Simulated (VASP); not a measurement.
A run of VASP 6.6.1 is set up as follows.

Contents of INCAR:

```
SYSTEM = MgO
  ALGO = Normal
  EDIFF = 1E-6
  ENCUT = 600
  GGA_COMPAT = .False.
  ISIF = 2
  ISMEAR = 0
  LASPH = .True.
  LCHARG = .True.
  LELF = .True.
  LREAL = .False.
  LVHAR = .True.
  LWAVE = .False.
  NBANDS = 11
  NELM = 120
  PREC = Accurate
  SIGMA = 0.01
```

KPOINTS

```
k-points
0
Gamma
  10 10 10
  0 0 0
```

Contents of POSCAR:

```
MgO
1.0
    0.0000000000      2.0256745054      2.0256745054
    2.0256745054      0.0000000000      2.0256745054
    2.0256745054      2.0256745054      0.0000000000
Mg O
1 1
Direct
    0.0000000000      0.0000000000      0.0000000000
    0.5000000000      0.5000000000      0.5000000000
```

Potentials or basis: VASP PAW LDA potentials, release 64 (Mg, O).

Launch:

```bash
$ cat potpaw_LDA.64/Mg/POTCAR potpaw_LDA.64/O/POTCAR > POTCAR
$ mpirun -np 1 vasp_std > vasp.out
```

Task: Estimate the pressure.

Result: 14.0 GPa.

Task: What does it give for the band gap on the k mesh?

Result: 5.88 eV.

Caveat: the cell stands under pressure.

The LDA single point behind this (2 atoms in its input) took 8.3 s of wall time on one MPI rank of Intel Xeon 8481C. The host was shared with other jobs.
